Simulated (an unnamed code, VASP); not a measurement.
**One calculation of CsSc, two programs**

```
Cs Sc
1.0
     5.55523    0.00000    0.00000
     0.00000    3.64779    0.00000
     0.00000    0.00000   10.79237
Cs Sc
2 2
Cartesian
  4.1664 0.0000 7.4942
  1.3888 0.0000 3.2982
  4.1664 1.8239 0.3927
  1.3888 1.8239 10.3996
```

Alike in both runs: functional PBE; k mesh 4 × 4 × 4; occupations gaussian, width 0.1 eV; no spin polarisation.

The unnamed code relaxed the structure, and its values are those at the end. VASP's run is a single point on that final structure, the one shown.

|  | VASP | unnamed code |
| --- | --- | --- |
| version | VASP 6.6.1 | unnamed code |
| potentials or method | VASP PAW PBE potentials, release 64 (Cs_sv, Sc_sv) | scalar-relativistic, plane waves, PAW |
| plane-wave cutoff (eV) | 520 | 420 |
| valence electrons in the cell | 40 | 40 |

VASP gave:

* gap on the k mesh at the Fermi level (eV): none
* pressure (GPa): 0.1
* rms of the force components (eV/Å): 0.006

Task: What did the unnamed code give for the same quantities?

Result: gap on the k mesh at the Fermi level (eV): none; pressure (GPa): 0.1; rms of the force components (eV/Å): 0.004.

A gap of «none» marks a metal or a gap that the smearing closes.

The k mesh is coarse, so the values compare programs but aren't converged. Neither program's run includes spin-orbit coupling.

How long it took:

- unnamed code: 189 s of wall time on 1 thread of an Arm Neoverse V1, started by `dft run input.yaml --threads 1 --pin off --max-ram 2560MiB --backend cpu --events-out ev --progress --plain --runs-dir out`.

Each run was timed once on a shared host, so it is rough. The unnamed code's time covers its whole relaxation, of 24 steps. The unnamed code was a development build.
